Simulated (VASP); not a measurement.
A run of VASP 6.6.1:

INCAR

```
SYSTEM = Hf2HS4
ALGO = Normal
DIPOL = 0.5 0.5 0.276
EDIFF = 1E-6
ENCUT = 400
GGA = PE
GGA_COMPAT = .False.
IDIPOL = 3
ISIF = 2
ISMEAR = 0
IVDW = 12
LASPH = .True.
LCHARG = .True.
LDIPOL = .True.
LELF = .True.
LREAL = .False.
LVACPOTAV = .True.
LVHAR = .True.
LWAVE = .False.
NBANDS = 58
NELM = 120
NELMDL = -8
PREC = Accurate
SIGMA = 0.05
```

KPOINTS

```
k-points
0
Gamma
  6 6 1
  0 0 0
```

Contents of POSCAR:

```
Hf2HS4
1.0
    7.2368797688      0.0000000001      0.0000000000
   -3.6184398845      6.2673217239      0.0000000000
    0.0000000000      0.0000000000     20.9110914861
Hf S H
4 8 2
Direct
    0.0000000000      0.0000000000      0.2608924430
    0.0000000000      0.5000000000      0.2608924430
    0.5000000000      0.0000000000      0.2608924430
    0.5000000000      0.5000000000      0.2608924430
    0.1666666667      0.3333333333      0.3304988403
    0.1666666667      0.8333333333      0.3304988403
    0.6666666667      0.3333333333      0.3304988403
    0.6666666667      0.8333333333      0.3304988403
    0.3333333333      0.1666666667      0.1912860456
    0.3333333333      0.6666666667      0.1912860456
    0.8333333333      0.1666666667      0.1912860456
    0.8333333333      0.6666666667      0.1912860456
    0.7884244761      0.6666666667      0.3673214041
    0.8782421905      0.6666666667      0.3673214041
```

Potentials or basis: VASP PAW PBE potentials, release 64 (Hf_pv, S, H).

Launch:

```bash
$ cat potpaw_PBE.64/Hf_pv/POTCAR potpaw_PBE.64/S/POTCAR potpaw_PBE.64/H/POTCAR > POTCAR
$ mpirun -np 1 vasp_std > vasp.out
```

Hardware: 1 thread of Intel Xeon 8259CL, on a shared host.

Q: Estimate the wall time of this run.

A: Run time: 24 min on 1 thread of Intel Xeon 8259CL (shared host), peak memory 0.87 GiB. Counts: scf iterations 31, k points 13.
